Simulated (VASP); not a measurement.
# Si3C3F in VASP: single point with PBEsol

Aim: the single point of Si3C3F with PBEsol.

Everything below comes from runs of VASP 6.6.1. Logs are shortened: lines on timing, memory, paths and dates and some standing lists are left out, and cuts for length are marked.

## Step 1: The cell of the first run

The cell holds a slab with vacuum, 28 atoms: a = 3.081 Å, b = 4.357 Å, c = 32.444 Å, α = 90.00°, β = 90.00°, γ = 90.00°.

## Step 2: Single point, PBEsol

File INCAR:

```
SYSTEM = Si3C3F
PREC = Accurate ; ENCUT = 520
EDIFF = 1E-7 ; ISMEAR = -1
SIGMA = 0.05 ; LREAL = Auto
LASPH = .True. ; NELM = 80
ALGO = Normal ; ISIF = 2
LWAVE = .False. ; LCHARG = .False.
GGA = PS ; NBANDS = 82
```

File KPOINTS:

```
regular mesh
0
Gamma
  6 4 1
  0 0 0
```

File POSCAR:

```
Si3C3F
1.0
    2.1784270000     -2.1784270000      0.0000000000
    0.0000000000      0.0000000000      4.3568530000
  -22.9415010000    -22.9415010000      0.0000000000
Si C F
12 12 4
Direct
    0.9988750000      0.0071000000      0.6184930000
    0.9987960000      0.0070790000      0.4286910000
    0.9987440000      0.0027420000      0.2386510000
    0.9988960000      0.0045220000      0.7126280000
    0.9988350000      0.0071050000      0.5236810000
    0.9987700000      0.0062530000      0.3334940000
    0.4989140000      0.5025810000      0.7613900000
    0.4988570000      0.5070080000      0.5713430000
    0.4987800000      0.5072010000      0.3815410000
    0.4988880000      0.5061260000      0.6665410000
    0.4988170000      0.5071300000      0.4763530000
    0.4987590000      0.5046850000      0.2874030000
    0.9989150000      0.2632160000      0.7587780000
    0.9988460000      0.2570980000      0.5711050000
    0.9987860000      0.2571280000      0.3810790000
    0.9988760000      0.2575850000      0.6657510000
    0.9988150000      0.2571450000      0.4761870000
    0.9987610000      0.2565120000      0.2855940000
    0.4988900000      0.7563710000      0.7144440000
    0.4988280000      0.7571240000      0.5238470000
    0.4987750000      0.7576990000      0.3342830000
    0.4988620000      0.7570370000      0.6189550000
    0.4987980000      0.7571600000      0.4289290000
    0.4987490000      0.7634030000      0.2412530000
    0.9987310000      0.1314950000      0.1930390000
    0.9988760000      0.0758330000      0.7942780000
    0.4989320000      0.6312570000      0.8070060000
    0.4987740000      0.5760750000      0.2057420000
```

Potentials or basis: VASP PAW PBE potentials, release 64 (Si, C, F).

The run is started by

```
cat potpaw_PBE.64/Si/POTCAR potpaw_PBE.64/C/POTCAR potpaw_PBE.64/F/POTCAR > POTCAR
mpirun -np 1 vasp_std > vasp.out
```

OUTCAR:

```text
SYSTEM = Si3C3F
   PREC = Accurate
   ENCUT = 520
   EDIFF = 1E-7
   ISMEAR = -1
   LREAL = Auto
   LASPH = .True.
   NELM = 80
   ISIF = 2
   GGA = PS

 ion  position               nearest neighbor table
   1  0.999  0.007  0.618-  16 1.88  14 1.88  22 1.89  22 1.89   4 3.05   8 3.08   8 3.08   8 3.08
                             8 3.08   5 3.08  10 3.09  10 3.09  10 3.09  10 3.09
   2  0.999  0.007  0.429-  23 1.89  23 1.89  17 1.89  15 1.89   9 3.08   9 3.08   9 3.08   9 3.08
                             5 3.08  11 3.08  11 3.08  11 3.08  11 3.08   6 3.09
   3  0.999  0.003  0.239-  25 1.58  24 1.86  24 1.86  18 1.88   6 3.08  12 3.10  12 3.10  12 3.11
                            12 3.11
   4  0.999  0.005  0.713-  13 1.87  16 1.88  19 1.88  19 1.88  10 3.05  10 3.05   1 3.05  10 3.06
                            10 3.06   7 3.10   7 3.10   7 3.11   7 3.11
   5  0.999  0.007  0.524-  14 1.89  20 1.89  20 1.89  17 1.89   1 3.08  11 3.08  11 3.08  11 3.08
                            11 3.08   2 3.08   8 3.08   8 3.08   8 3.08   8 3.08
   6  0.999  0.006  0.333-  21 1.88  21 1.88  15 1.89  18 1.90  12 3.05  12 3.05  12 3.06  12 3.06
                             3 3.08   9 3.09   9 3.09   2 3.09   9 3.09   9 3.09
   7  0.499  0.503  0.761-  27 1.58  13 1.86  13 1.86  19 1.88  10 3.08   4 3.10   4 3.10   4 3.11
                             4 3.11
   8  0.499  0.507  0.571-  14 1.89  14 1.89  20 1.89  22 1.89   1 3.08   1 3.08   1 3.08   1 3.08
                            11 3.08   5 3.08   5 3.08   5 3.08   5 3.08  10 3.09
   9  0.499  0.507  0.382-  21 1.88  23 1.88  15 1.89  15 1.89  12 3.05   2 3.08   2 3.08   2 3.08
                             2 3.08  11 3.08   6 3.09   6 3.09   6 3.09   6 3.09
  10  0.499  0.506  0.667-  16 1.88  16 1.88  22 1.89  19 1.90   4 3.05   4 3.05   4 3.06   4 3.06
                             7 3.08   1 3.09   1 3.09   8 3.09   1 3.09   1 3.09
  11  0.499  0.507  0.476-  23 1.89  17 1.89  17 1.89  20 1.89   9 3.08   5 3.08   5 3.08   5 3.08
                             5 3.08   8 3.08   2 3.08   2 3.08   2 3.08   2 3.08
  12  0.499  0.505  0.287-  24 1.87  21 1.88  18 1.88  18 1.88   6 3.05   6 3.05   9 3.05   6 3.06
                             6 3.06   3 3.10   3 3.10   3 3.11   3 3.11
  13  0.999  0.263  0.759-  26 1.41   7 1.86   7 1.86   4 1.87
  14  0.999  0.257  0.571-   1 1.88   5 1.89   8 1.89   8 1.89
  15  0.999  0.257  0.381-   9 1.89   9 1.89   2 1.89   6 1.89
  16  0.999  0.258  0.666-   4 1.88   1 1.88  10 1.88  10 1.88
  17  0.999  0.257  0.476-  11 1.89  11 1.89   5 1.89   2 1.89
  18  0.999  0.257  0.286-   3 1.88  12 1.88  12 1.88   6 1.90
  19  0.499  0.756  0.714-   7 1.88   4 1.88   4 1.88  10 1.90
  20  0.499  0.757  0.524-   5 1.89   5 1.89  11 1.89   8 1.89
  21  0.499  0.758  0.334-  12 1.88   9 1.88   6 1.88   6 1.88
  22  0.499  0.757  0.619-   1 1.89   1 1.89   8 1.89  10 1.89
  23  0.499  0.757  0.429-   9 1.88  11 1.89   2 1.89   2 1.89
  24  0.499  0.763  0.241-  28 1.41   3 1.86   3 1.86  12 1.87
  25  0.999  0.131  0.193-   3 1.58
  26  0.999  0.076  0.794-  13 1.41
  27  0.499  0.631  0.807-   7 1.58
  28  0.499  0.576  0.206-  24 1.41

  LATTYP: Found a simple orthorhombic cell.
 ALAT       =     3.0807610080
 B/A-ratio  =     1.4142132378
 C/A-ratio  =    10.5312232175

  Lattice vectors:

 A1 = (   2.1784270000,  -2.1784270000,   0.0000000000)
 A2 = (   0.0000000000,   0.0000000000,   4.3568530000)
 A3 = ( -22.9415010000, -22.9415010000,   0.0000000000)

Analysis of symmetry for initial positions (statically):
=====================================================================
 Subroutine PRICEL returns:
 Original cell was already a primitive cell.

 Routine SETGRP: Setting up the symmetry group for a
 simple orthorhombic supercell.

 Subroutine GETGRP returns: Found  1 space group operations
 (whereof  1 operations were pure point group operations)
 out of a pool of  8 trial point group operations.

The static configuration has the point symmetry C_1 .

Analysis of symmetry for dynamics (positions and initial velocities):
=====================================================================
 Subroutine PRICEL returns:
 Original cell was already a primitive cell.

 Routine SETGRP: Setting up the symmetry group for a
 simple orthorhombic supercell.

 Subroutine GETGRP returns: Found  1 space group operations
 (whereof  1 operations were pure point group operations)
 out of a pool of  8 trial point group operations.

The dynamic configuration has the point symmetry C_1 .

 Subroutine INISYM returns: Found  1 space group operations
 (whereof  1 operations are pure point group operations),
 and found     1 'primitive' translations

----------------------------------------------------------------------------------------

                                     Primitive cell

  volume of cell :     435.4795

  direct lattice vectors                    reciprocal lattice vectors
     2.178427000 -2.178427000  0.000000000     0.229523413 -0.229523413  0.000000000
     0.000000000  0.000000000  4.356853000     0.000000000  0.000000000  0.229523466
   -22.941501000-22.941501000  0.000000000    -0.021794563 -0.021794563  0.000000000

  length of vectors
     3.080761008  4.356853000 32.444181855     0.324595124  0.229523466  0.030822167

  position of ions in fractional coordinates (direct lattice)
     0.998875000  0.007100000  0.618493000
     0.998796000  0.007079000  0.428691000
     0.998744000  0.002742000  0.238651000
     0.998896000  0.004522000  0.712628000
     0.998835000  0.007105000  0.523681000
     0.998770000  0.006253000  0.333494000
[... 20 lines left out ...]
     0.498932000  0.631257000  0.807006000
     0.498774000  0.576075000  0.205742000

  ion indices of the primitive-cell ions
   primitive index   ion index
                 1           1
                 2           2
                 3           3
                 4           4
                 5           5
                 6           6
[... 20 lines left out ...]
                27          27
                28          28

----------------------------------------------------------------------------------------

 KPOINTS: regular mesh

Automatic generation of k-mesh.
 Grid dimensions read from file:
 generate k-points for:    6    4    1

 Generating k-lattice:

  Cartesian coordinates                     Fractional coordinates (reciprocal lattice)
     0.038253902 -0.038253902  0.000000000     0.166666667  0.000000000  0.000000000
     0.000000000  0.000000000  0.057380866     0.000000000  0.250000000  0.000000000
    -0.021794563 -0.021794563  0.000000000     0.000000000  0.000000000  1.000000000

  Length of vectors
     0.054099187  0.057380866  0.030822167

  Shift w.r.t. Gamma in fractional coordinates (k-lattice)
     0.000000000  0.000000000  0.000000000

 Subroutine IBZKPT returns following result:
 ===========================================

 Found     14 irreducible k-points:

 Following reciprocal coordinates:
            Coordinates               Weight
  0.000000  0.000000  0.000000      1.000000
  0.166667  0.000000  0.000000      2.000000
  0.333333  0.000000  0.000000      2.000000
  0.500000  0.000000  0.000000      1.000000
  0.000000  0.250000  0.000000      2.000000
  0.166667  0.250000  0.000000      2.000000
  0.166667 -0.250000  0.000000      2.000000
  0.333333  0.250000  0.000000      2.000000
  0.333333 -0.250000  0.000000      2.000000
  0.500000  0.250000  0.000000      2.000000
  0.000000  0.500000  0.000000      1.000000
  0.166667  0.500000  0.000000      2.000000
  0.333333  0.500000  0.000000      2.000000
  0.500000  0.500000  0.000000      1.000000
   k-points           NKPTS =     14   k-points in BZ     NKDIM =     14   number of bands    NBANDS=     82
   number of dos      NEDOS =    301   number of ions     NIONS =     28
   total plane-waves  NPLWV = 192000
   dimension x,y,z NGX =    24 NGY =   32 NGZ =  250
   dimension x,y,z NGXF=    48 NGYF=   64 NGZF=  500
   ions per type =              12  12   4
   NGX,Y,Z   is equivalent  to a cutoff of  12.95, 12.21, 12.81 a.u.
   NGXF,Y,Z  is equivalent  to a cutoff of  25.90, 24.42, 25.62 a.u.
 SYSTEM =  Si3C3F
   PREC   = accura    normal or accurate (medium, high low for compatibility)
   ISTART =      0    job   : 0-new  1-cont  2-samecut
   ICHARG =      2    charge: 1-file 2-atom 10-const
   ISPIN  =      1    spin polarized calculation?
   LNONCOLLINEAR =      F non collinear calculations
   LSORBIT =      F    spin-orbit coupling
   LASPH  =      T    aspherical Exc in radial PAW
   ENCUT  =  520.0 eV  38.22 Ry    6.18 a.u.   5.73  8.10 60.32*2*pi/ulx,y,z
   NELM   =     80;   NELMIN=  2; NELMDL= -5     # of ELM steps
   EDIFF  = 0.1E-06   stopping-criterion for ELM
   LREAL  =      T    real-space projection
   EDIFFG = 0.1E-05   stopping-criterion for IOM
   NSW    =      0    number of steps for IOM
   IBRION =     -1    ionic relax: 0-MD 1-quasi-New 2-CG
   NFREE  =      0    steps in history (QN), initial steepest desc. (CG)
   ISIF   =      2    stress and relaxation
   ISYM   =      2    0-nonsym 1-usesym 2-fastsym
   POTIM  = 0.5000    time-step for ionic-motion
   TEBEG  =    0.0;   TEEND  =   0.0 temperature during run
   PSTRESS=    0.0 pullay stress
   NELECT =     124.0000    total number of electrons
   NUPDOWN=      -1.0000    fix difference up-down
   EMIN   =  10.00;   EMAX   =-10.00  energy-range for DOS
   EFERMI =   0.00;   METHOD = LEGACY
   ISMEAR =    -1;   SIGMA  =   0.05  broadening in eV -4-tet -1-fermi 0-gaus
   EFERMI_NEDOS =   21; number of points for ismear=-14 and -15
   IALGO  =     38    algorithm
   IMIX   =      4    mixing-type and parameters
     AMIX     =   0.40;   BMIX     =  1.00
     AMIX_MAG =   1.60;   BMIX_MAG =  1.00
  volume/ion in A,a.u.               =      15.55       104.96
  Fermi-wavevector in a.u.,A,eV,Ry     =   1.077026  2.035284 15.782551  1.159985
  Thomas-Fermi vector in A             =   2.212926
   LORBIT       =      0    0 simple, 1 ext, 2 COOP (PROOUT), +10 PAW based schemes
   GGA     = PS    functional components
   LHFCALC =     F    Hartree Fock is set to
   AEXX    =    0.0000 exact exchange contribution
   IVDW    =     0    specifies the selected vdW correction
   LEPSILON=     F    determine dielectric tensor
   LRPA    =     F    only Hartree local field effects (RPA)
 non-spin polarized calculation
  energy-cutoff  :      520.00
  volume of cell :      435.48
 maximum number of plane-waves:     11844
 NGX is ok and might be reduce to    24

 number of electron     124.0000017 magnetization

 Free energy of the ion-electron system (eV)
  ---------------------------------------------------
  ext. energy  EPLUGINS =         0.00000000
  ---------------------------------------------------
  free energy    TOTEN  =      -208.07923118 eV

  energy without entropy =     -208.07922866  energy(sigma->0) =     -208.07922992

 E-fermi :   2.5664     XC(G=0):  -7.7257

 val. band max:        1.9980743680   @ k =   0.0000   0.0000   0.0000
 cond. band min:       3.1399605334   @ k =   0.5000   0.0000   0.0000
 fundamental gap:      1.1418861654
 Fermi energy:         2.5664289323

 k-point     1 :       0.0000    0.0000    0.0000
  band No.  band energies     occupation
      1     -22.4049      2.00000
      2     -22.4020      2.00000
      3     -21.3575      2.00000
      4     -21.3559      2.00000
      5     -13.7247      2.00000
      6     -13.4669      2.00000
[... 1067 lines left out ...]
     73       7.3588      0.00000
     74       7.3590      0.00000
 [bands above 74 left out]

------------------------ aborting loop because EDIFF is reached ----------------------------------------

  FORCE on cell =-STRESS in cart. coord.  units (eV):
  Direction    XX          YY          ZZ          XY          YZ          ZX
  --------------------------------------------------------------------------------------
  -------------------------------------------------------------------------------------
  Total        3.8340039      3.8262992      7.8241391     -2.0759674     -0.0020629     -0.0177533
  in kB       14.1057243     14.0773777     28.7858729     -7.6377137     -0.0075895     -0.0653163
  external PRESSURE =      18.9896583 kB  Pullay stress =       0.0000000 kB

 VOLUME and BASIS-vectors are now :
 -----------------------------------------------------------------------------
  energy-cutoff  :      520.00
  volume of cell :      435.48
      direct lattice vectors                 reciprocal lattice vectors
     2.178427000 -2.178427000  0.000000000     0.229523413 -0.229523413  0.000000000
     0.000000000  0.000000000  4.356853000     0.000000000  0.000000000  0.229523466
   -22.941501000-22.941501000  0.000000000    -0.021794563 -0.021794563  0.000000000

 POSITION                                       TOTAL-FORCE (eV/Angst)
 -----------------------------------------------------------------------------------
    -12.01318    -16.36513      0.03093        -0.000675      0.004262     -0.000069
     -7.65901    -12.01062      0.03084         0.000558      0.002199     -0.002010
     -3.29932     -7.65070      0.01195        -0.186869     -0.186119     -0.090431
    -14.17273    -18.52478      0.01970         0.001289      0.002923      0.002767
     -9.83814    -14.18992      0.03096        -0.000119      0.000249     -0.002350
     -5.47511     -9.82660      0.02724        -0.001057      0.000802      0.000370
[... 20 lines left out ...]
    -17.42704    -19.60082      2.75029        -0.193978     -0.192960      0.105550
     -3.63349     -5.80657      2.50987         0.209569      0.208862     -0.213212
 -----------------------------------------------------------------------------------
    total drift:                                0.018455     -0.023576     -0.035514

  FREE ENERGIE OF THE ION-ELECTRON SYSTEM (eV)
  ---------------------------------------------------
  free  energy   TOTEN  =      -208.0792311761 eV

  energy  without entropy=     -208.0792286553  energy(sigma->0) =     -208.07922992
```

Run time: 19 min. Hardware: 1 thread of Intel Xeon 8481C, shared host; peak memory 0.62 GiB.

What came out:

```yaml
Free_energy: -208.0792 eV
Largest_force: 0.372 eV/Å
Band_gap_on_the_k_mesh: 1.14 eV (least direct gap 1.20 eV)
```

Forces in eV/Å, atoms in the order of the input:
```
Si  -0.001  0.004  0.000
Si   0.001  0.002 -0.002
Si  -0.187 -0.186 -0.090
Si   0.001  0.003  0.003
Si   0.000  0.000 -0.002
Si  -0.001  0.001  0.000
Si   0.188  0.189 -0.091
Si  -0.002  0.000 -0.001
Si  -0.002  0.001 -0.001
Si  -0.001  0.003  0.002
Si   0.002  0.002 -0.003
Si  -0.002 -0.001  0.000
C    0.190  0.186  0.216
C    0.001 -0.004  0.005
C    0.002  0.000  0.001
C    0.001  0.000 -0.009
C   -0.003 -0.005  0.006
C   -0.002  0.002 -0.011
C   -0.002  0.003 -0.013
C    0.003  0.000  0.006
C   -0.002 -0.001 -0.007
C   -0.001 -0.004  0.000
C    0.004 -0.001  0.003
C   -0.185 -0.188  0.209
F    0.193  0.194  0.105
F   -0.212 -0.214 -0.218
F   -0.194 -0.193  0.106
F    0.210  0.209 -0.213
```

Caveat: there is no dipole correction, which matters where the two faces differ; the PAW data sets were made with another functional, which shifts forces and pressure a little.
